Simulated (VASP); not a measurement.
# Pb: single point with PBEsol

The system is Pb.

```
Pb
1.0
     3.48000    0.00000    0.00000
    -1.74000    3.01377    0.00000
     0.00000    0.00000    5.59000
Pb
2
Direct
  0.66667 0.33333 0.75000
  0.33333 0.66667 0.25000
```

This isn't the form of Pb at room conditions, which is fcc.

| Quantity | Value |
| --- | --- |
| Program | VASP 6.6.1 |
| Task | single point |
| Functional | PBEsol |
| Potentials or basis | VASP PAW PBE potentials, release 64 (Pb_d) |
| Cutoff | 520 eV |
| k mesh | 7 × 7 × 4 |
| Occupations | fermi-dirac, width 0.05 eV |
| Spin | non-collinear spin, zero start, spin-orbit coupling |
| Starting moments | [[0.0, 0.0, 0.0], [0.0, 0.0, 0.0]] μB |

- Pressure: 0.8 GPa
- Net moment: 0.00 μB per cell
- Valence electrons inside the program's atomic spheres: Pb 11.97

Stress tensor (GPa, compression positive):
```
1.07 0.00 0.00
0.00 1.07 0.00
0.00 0.00 0.33
```

Moments on the atoms (μB; x, y, z):
```
Pb  0.00 0.00 0.00
Pb  0.00 0.00 0.00
```

Wall time 3 min on 1 thread of Oxide Virtual Turin-like Processor (shared host), peak memory 0.3 GiB.

Caveat: the PAW data sets were made with another functional, which shifts forces and pressure a little.
